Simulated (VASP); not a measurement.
A run of VASP 6.6.1 is set up as follows.

Contents of INCAR:

```
SYSTEM = BeH2
PREC = Accurate
ENCUT = 520
EDIFF = 1E-6
ISMEAR = 0
SIGMA = 0.02
LREAL = Auto
LASPH = .True.
NELM = 100
ALGO = Normal
ISIF = 2
LWAVE = .False.
LCHARG = .True.
GGA = PE
LELF = .True.
LVHAR = .True.
NBANDS = 27
```

Contents of KPOINTS:

```
Automatic mesh
0
Gamma
  6 4 4
  0 0 0
```

The input POSCAR:

```
BeH2
1.0
    4.5135312458      0.0000000000      0.0000000000
    0.0000000000      6.3381122375      0.0000000000
    0.0000000000      0.0000000000      7.0100607904
Be H
6 12
Direct
    0.7500000000      0.2855791426      0.1001078468
    0.2500000000      0.7144208574      0.8998921532
    0.2500000000      0.2855791426      0.8998921532
    0.7500000000      0.7144208574      0.1001078468
    0.2500000000      0.0000000000      0.6195341517
    0.7500000000      0.0000000000      0.3804658483
    0.0000000000      0.2075800361      0.0000000000
    0.5000000000      0.2075800361      0.0000000000
    0.7500000000      0.5000000000      0.1551284915
    0.7500000000      0.1979845463      0.2863825519
    0.2500000000      0.5000000000      0.8448715085
    0.5000000000      0.7924199639      0.0000000000
    0.0000000000      0.7924199639      0.0000000000
    0.2500000000      0.8020154537      0.7136174481
    0.2500000000      0.1979845463      0.7136174481
    0.7500000000      0.8020154537      0.2863825519
    0.5000000000      0.0000000000      0.5000000000
    0.0000000000      0.0000000000      0.5000000000
```

Potentials or basis: VASP PAW PBE potentials, release 64 (Be, H).

Run with:

```sh
$ cat potpaw_PBE.64/Be/POTCAR potpaw_PBE.64/H/POTCAR > POTCAR
$ mpirun -np 1 vasp_std > vasp.out
```

(1) Predict the band gap on the k mesh.

(2) Predict the largest force.

(3) Predict the pressure.

Results:

(1) 5.81 eV (least direct gap 5.88 eV).

(2) 0.007 eV/Å.

(3) 0.0 GPa.

Cost: the PBE single point behind this (18 atoms in its input) needed 6.9 min (wall time) on one MPI rank of virtual AMD Turin. The host was shared, so the time is rough.
